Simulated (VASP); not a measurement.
## Si: relaxation of the atoms with PBE+D3(BJ)

System: Si, a slab with vacuum.

```
CELL_PARAMETERS angstrom
3.84753 0.00000 0.00000
-1.92376 3.33205 0.00000
0.00000 0.00000 18.44160
ATOMIC_POSITIONS crystal
Si 0.33333 0.66667 0.26954
Si 0.66667 0.33333 0.24401
Si 0.66667 0.33333 0.51740
Si 0.33333 0.66667 0.49187
```

| Quantity | Value |
| --- | --- |
| Program | VASP 6.6.1 |
| Task | relaxation of the atoms |
| Functional | PBE |
| Dispersion | D3(BJ) |
| Potentials or basis | VASP PAW PBE potentials, release 64 (Si) |
| Cutoff | 450 eV |
| k mesh | 9 × 9 × 1 |
| Occupations | gaussian, width 0.1 eV |
| Spin | no spin polarisation |
| Dipole correction | yes |
| Atoms held fixed (from 0) | [1] |
| Further INCAR settings | ALGO = Normal; EDIFF = 1e-07; NELMDL = -8; IBRION = 2; EDIFFG = -0.003; NSW = 40 |
| Atoms held along some axes (from 0) | atom 0 along a and b; atom 2 along a and b; atom 3 along a and b |

| Property | Result |
| --- | --- |
| Energy gained by relaxing | 108.2 meV/atom |
| Ionic steps | 40 |
| Band gap on the k mesh | 0.12 eV (least direct gap 0.23 eV) |
| Dispersion energy per atom | -0.254 eV |

The path:
| step | energy change (eV) | largest force on free atoms (eV/Å) | pressure (GPa) |
| --- | --- | --- | --- |
| 1 | 0.0000 | 0.1403 | -0.21 |
| 2 | -0.0018 | 0.1303 | -0.24 |
| 3 | -0.0065 | 0.0984 | -0.32 |
| 4 | -0.0115 | 0.1419 | -0.49 |
| 5 | -0.0118 | 0.1717 | -0.55 |
| 6 | -0.0149 | 0.1459 | -0.55 |
| 7 | -0.0212 | 0.1316 | -0.58 |
| 8 | -0.0185 | 0.3457 | -0.62 |
| 9 | -0.0227 | 0.2049 | -0.59 |
| 10 | -0.0256 | 0.1998 | -0.59 |
| 11 | -0.0343 | 0.1846 | -0.58 |
| 12 | -0.0509 | 0.1931 | -0.55 |
| 13 | -0.0847 | 0.3123 | -0.52 |
| 14 | -0.2376 | 0.6386 | -0.37 |
| 15 | -0.2783 | 0.7165 | 1.42 |
| 16 | -0.2973 | 0.3557 | 0.15 |
| 17 | -0.3042 | 0.3341 | 0.18 |
| 18 | -0.3247 | 0.5134 | -0.01 |
| 19 | -0.4130 | 0.4618 | -0.06 |
| 20 | 0.0557 | 3.9127 | 1.81 |
| 21 | -0.4221 | 0.3623 | -0.01 |
| 22 | -0.4256 | 0.0926 | 0.12 |
| 23 | -0.4264 | 0.1884 | 0.08 |
| 24 | -0.4263 | 0.1410 | 0.10 |
| 25 | -0.4282 | 0.0795 | 0.08 |
| 26 | -0.4302 | 0.1513 | 0.03 |
| 27 | -0.4311 | 0.1204 | 0.01 |
| 28 | -0.4323 | 0.0733 | -0.06 |
| 29 | -0.4324 | 0.0706 | -0.07 |
| 30 | -0.4326 | 0.0344 | -0.08 |
| 31 | -0.4327 | 0.0185 | -0.09 |
| 32 | -0.4328 | 0.0101 | -0.09 |
| 33 | -0.4328 | 0.0072 | -0.09 |
| 34 | -0.4328 | 0.0049 | -0.09 |
| 35 | -0.4328 | 0.0036 | -0.09 |
| 36 | -0.4328 | 0.0066 | -0.10 |
| 37 | -0.4328 | 0.0053 | -0.10 |
| 38 | -0.4328 | 0.0034 | -0.10 |
| 39 | -0.4328 | 0.0038 | -0.10 |
| 40 | -0.4328 | 0.0012 | -0.10 |

Final structure:
```cif
data_structure
_symmetry_space_group_name_H-M 'P 1'
_symmetry_Int_Tables_number 1
_cell_length_a 3.8475
_cell_length_b 3.8475
_cell_length_c 18.4416
_cell_angle_alpha 90.000
_cell_angle_beta 90.000
_cell_angle_gamma 120.000
_cell_volume 236.42
loop_
_atom_site_label
_atom_site_type_symbol
_atom_site_fract_x
_atom_site_fract_y
_atom_site_fract_z
_atom_site_occupancy
Si1 Si 0.33333 0.66667 0.27935 1
Si2 Si 0.66667 0.33333 0.24401 1
Si3 Si 0.66667 0.33333 0.44634 1
Si4 Si 0.33333 0.66667 0.41099 1
```

Levels at points of the mesh, in eV from the valence-band top:
| k point | band 6 | band 7 | band 8 | band 9 | band 10 | band 11 |
| --- | --- | --- | --- | --- | --- | --- |
| (0.00, 0.00, 0.00) | -1.19 | -0.39 | -0.39 | 0.96 | 2.28 | 2.76 |

Run time: 19 min on 1 thread of Oxide Virtual Turin-like Processor, on a shared host, peak memory 0.27 GiB.

Caveat: semilocal functionals underestimate gaps, and a narrow one can read as zero.
